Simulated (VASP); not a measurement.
# WS2 in VASP: single point with r2SCAN

Aim: the single point of WS2 with r2SCAN.

Program: VASP 6.6.1. These are calculated values, not measurements. Logs are shortened: lines on timing, memory, paths and dates and some standing lists are left out, and cuts for length are marked.

## 1. The cell of the first run

The cell holds a slab with vacuum, 3 atoms: a = 3.242 Å, b = 3.242 Å, c = 26.140 Å, α = 90.00°, β = 90.00°, γ = 120.00°.

## 2. Single point, r2SCAN

File POSCAR:

```
WS2
1.0
    3.2415434344      0.0000000000      0.0000000000
   -1.6207717172      2.8072589617      0.0000000000
    0.0000000000      0.0000000000     26.1400000000
S W
2 1
Direct
    0.6666666667      0.3333333333      0.2967636279
    0.6666666667      0.3333333333      0.4145364084
    0.3333333333      0.6666666667      0.3556631483
```

File INCAR.step1:

```
SYSTEM = WS2
PREC = Accurate
ENCUT = 440
ISMEAR = 0
SIGMA = 0.04
LREAL = .FALSE.
LASPH = .TRUE.
NELM = 120
LDIPOL = .TRUE.
IDIPOL = 3
DIPOL = 0.5 0.5 0.356
NBANDS = 20
GGA = PE
ALGO = Normal
EDIFF = 1E-5
LWAVE = .TRUE.
LCHARG = .FALSE.
GGA_COMPAT = .FALSE.
NELMDL = -8
```

File INCAR.step2:

```
SYSTEM = WS2
PREC = Accurate
ENCUT = 440
EDIFF = 1E-6
ISMEAR = 0
SIGMA = 0.04
LREAL = .FALSE.
LASPH = .TRUE.
NELM = 120
ALGO = Normal
ISIF = 2
LWAVE = .FALSE.
LCHARG = .TRUE.
LDIPOL = .TRUE.
IDIPOL = 3
DIPOL = 0.5 0.5 0.356
METAGGA = R2SCAN
LMIXTAU = .TRUE.
LELF = .TRUE.
LVHAR = .TRUE.
LVACPOTAV = .TRUE.
NBANDS = 20
ISTART = 1
GGA_COMPAT = .FALSE.
```

File KPOINTS:

```
Automatic mesh
0
G
  12 12 1
  0 0 0
```

Potentials or basis: VASP PAW PBE potentials, release 64 (S, W_sv).

Run with:

```
cat potpaw_PBE.64/S/POTCAR potpaw_PBE.64/W_sv/POTCAR > POTCAR
cp INCAR.step1 INCAR
mpirun -np 1 vasp_std > vasp.out
cp INCAR.step2 INCAR
mpirun -np 1 vasp_std > vasp.out
```

OUTCAR:

```text
SYSTEM = WS2
   PREC = Accurate
   ENCUT = 440
   EDIFF = 1E-6
   ISMEAR = 0
   LREAL = .FALSE.
   LASPH = .TRUE.
   NELM = 120
   ISIF = 2
   METAGGA = R2SCAN
   ISTART = 1

 ion  position               nearest neighbor table
   1  0.667  0.333  0.297-   3 2.42   3 2.42   3 2.42
   2  0.667  0.333  0.415-   3 2.42   3 2.42   3 2.42
   3  0.333  0.667  0.356-   2 2.42   2 2.42   2 2.42   1 2.42   1 2.42   1 2.42

  LATTYP: Found a hexagonal cell.
 ALAT       =     3.2415434344
 C/A-ratio  =     8.0640597694

  Lattice vectors:

 A1 = (   3.2415434344,   0.0000000000,   0.0000000000)
 A2 = (  -1.6207717172,   2.8072589617,   0.0000000000)
 A3 = (   0.0000000000,   0.0000000000,  26.1400000000)

Analysis of symmetry for initial positions (statically):
=====================================================================
 Subroutine PRICEL returns:
 Original cell was already a primitive cell.

 Routine SETGRP: Setting up the symmetry group for a
 hexagonal supercell.

 Subroutine GETGRP returns: Found  6 space group operations
 (whereof  6 operations were pure point group operations)
 out of a pool of 24 trial point group operations.

The static configuration has the point symmetry C_3v.

Analysis of symmetry for dynamics (positions and initial velocities):
=====================================================================
 Subroutine PRICEL returns:
 Original cell was already a primitive cell.

 Routine SETGRP: Setting up the symmetry group for a
 hexagonal supercell.

 Subroutine GETGRP returns: Found  6 space group operations
 (whereof  6 operations were pure point group operations)
 out of a pool of 24 trial point group operations.

The dynamic configuration has the point symmetry C_3v.

 Subroutine INISYM returns: Found  6 space group operations
 (whereof  6 operations are pure point group operations),
 and found     1 'primitive' translations

----------------------------------------------------------------------------------------

                                     Primitive cell

  volume of cell :     237.8701

  direct lattice vectors                    reciprocal lattice vectors
     3.241543434  0.000000000  0.000000000     0.308495018  0.178109682  0.000000000
[... 80 lines left out ...]
   ENCUT  =  440.0 eV  32.34 Ry    5.69 a.u.   5.54  5.54 44.71*2*pi/ulx,y,z
   NELM   =    120;   NELMIN=  2; NELMDL=  0     # of ELM steps
   EDIFF  = 0.1E-05   stopping-criterion for ELM
   LREAL  =      F    real-space projection
   EDIFFG = 0.1E-04   stopping-criterion for IOM
   NSW    =      0    number of steps for IOM
   IBRION =     -1    ionic relax: 0-MD 1-quasi-New 2-CG
   NFREE  =      0    steps in history (QN), initial steepest desc. (CG)
   ISIF   =      2    stress and relaxation
   ISYM   =      2    0-nonsym 1-usesym 2-fastsym
   POTIM  = 0.5000    time-step for ionic-motion
   TEBEG  =    0.0;   TEEND  =   0.0 temperature during run
   PSTRESS=    0.0 pullay stress
   NELECT =      26.0000    total number of electrons
   NUPDOWN=      -1.0000    fix difference up-down
   EMIN   =  10.00;   EMAX   =-10.00  energy-range for DOS
   EFERMI =   0.00;   METHOD = LEGACY
   ISMEAR =     0;   SIGMA  =   0.04  broadening in eV -4-tet -1-fermi 0-gaus
   EFERMI_NEDOS =   21; number of points for ismear=-14 and -15
   IALGO  =     38    algorithm
   IMIX   =      4    mixing-type and parameters
     AMIX     =   0.40;   BMIX     =  1.00
     AMIX_MAG =   1.60;   BMIX_MAG =  1.00
  volume/ion in A,a.u.               =      79.29       535.08
  Fermi-wavevector in a.u.,A,eV,Ry     =   0.782743  1.479170  8.336112  0.612687
  Thomas-Fermi vector in A             =   1.886529
   LORBIT       =      0    0 simple, 1 ext, 2 COOP (PROOUT), +10 PAW based schemes
   METAGGA = R2SCAN    functional components
   LHFCALC =     F    Hartree Fock is set to
   AEXX    =    0.0000 exact exchange contribution
   IVDW    =     0    specifies the selected vdW correction
   LEPSILON=     F    determine dielectric tensor
   LRPA    =     F    only Hartree local field effects (RPA)
 non-spin polarized calculation
 Gauss-broadening in eV      SIGMA  =   0.04
  energy-cutoff  :      440.00
  volume of cell :      237.87
 maximum number of plane-waves:      5051
 NGX is ok and might be reduce to    24
   NGX = 11   NGY = 11   NGZ = 89

 number of electron      26.0000007 magnetization

 dipolmoment           0.000000      0.000000      0.000014 electrons x Angstroem

 Free energy of the ion-electron system (eV)
  ---------------------------------------------------
  ext. energy  EPLUGINS =         0.00000000
  ---------------------------------------------------
  free energy    TOTEN  =       -70.00647893 eV

  energy without entropy =      -70.00647893  energy(sigma->0) =      -70.00647893

 E-fermi :  -2.6680     XC(G=0):  -2.9150

 val. band max:       -2.9092175499   @ k =   0.0000   0.0000   0.0000
 cond. band min:      -1.4891214714   @ k =   0.3333   0.3333   0.0000
 fundamental gap:      1.4200960785
 Fermi energy:        -2.6679785845

 k-point     1 :       0.0000    0.0000    0.0000
  band No.  band energies     occupation
      1     -79.1751      2.00000
      2     -42.7167      2.00000
      3     -42.6275      2.00000
      4     -42.6275      2.00000
      5     -18.4547      2.00000
      6     -16.6945      2.00000
[... 426 lines left out ...]
     19       4.1385      0.00000
     20       6.8282      0.00000

------------------------ aborting loop because EDIFF is reached ----------------------------------------

  FORCE on cell =-STRESS in cart. coord.  units (eV):
  Direction    XX          YY          ZZ          XY          YZ          ZX
  --------------------------------------------------------------------------------------
  -------------------------------------------------------------------------------------
  Total       -1.8579104     -1.8579104      0.0298972      0.0000000     -0.0000000      0.0000000
  in kB      -12.5139794    -12.5139794      0.2013731      0.0000000     -0.0000000      0.0000000
  external PRESSURE =      -8.2755285 kB  Pullay stress =       0.0000000 kB

 VOLUME and BASIS-vectors are now :
 -----------------------------------------------------------------------------
  energy-cutoff  :      440.00
  volume of cell :      237.87
      direct lattice vectors                 reciprocal lattice vectors
     3.241543434  0.000000000  0.000000000     0.308495018  0.178109682  0.000000000
    -1.620771717  2.807258962  0.000000000     0.000000000  0.356219363  0.000000000
     0.000000000  0.000000000 26.140000000     0.000000000  0.000000000  0.038255547

 POSITION                                       TOTAL-FORCE (eV/Angst)
 -----------------------------------------------------------------------------------
      1.62077      0.93575      7.75740         0.000000      0.000000     -0.013319
      1.62077      0.93575     10.83598        -0.000000      0.000000      0.024286
     -0.00000      1.87151      9.29703         0.000000      0.000000     -0.010966
 -----------------------------------------------------------------------------------
    total drift:                                0.000000     -0.000001     -0.000152

  FREE ENERGIE OF THE ION-ELECTRON SYSTEM (eV)
  ---------------------------------------------------
  free  energy   TOTEN  =       -70.0064789339 eV

  energy  without entropy=      -70.0064789339  energy(sigma->0) =      -70.00647893

 vacuum level on the upper side and lower side of the slab         2.837         2.836
```

OUTCAR.step1:

```text
SYSTEM = WS2
   PREC = Accurate
   ENCUT = 440
   ISMEAR = 0
   LREAL = .FALSE.
   LASPH = .TRUE.
   NELM = 120
   GGA = PE
[... 661 lines left out ...]
      1.62077      0.93575     10.83598         0.000000     -0.000000      0.268481
     -0.00000      1.87151      9.29703        -0.000000      0.000000     -0.010749
 -----------------------------------------------------------------------------------
    total drift:                                0.000000      0.000000     -0.000042

  FREE ENERGIE OF THE ION-ELECTRON SYSTEM (eV)
  ---------------------------------------------------
  free  energy   TOTEN  =       -23.6431357454 eV

  energy  without entropy=      -23.6431357454  energy(sigma->0) =      -23.64313575

 vacuum level on the upper side and lower side of the slab         2.817         2.816
```

Run time: 8.2 min. Hardware: 1 thread of Intel Xeon 8481C, shared host; peak memory 0.38 GiB.

Results:

```
Free energy            : -70.0065 eV
Largest force          : 0.024 eV/Å
Band gap on the k mesh : 1.42 eV (least direct gap 1.68 eV)
```

Forces on the atoms (eV/Å):
```
S    0.000  0.000 -0.013
S    0.000  0.000  0.024
W    0.000  0.000 -0.011
```

Caveat: the PAW data sets were made with another functional, which shifts forces and pressure a little; spin-orbit coupling is left out, which moves the levels of the heavy elements.
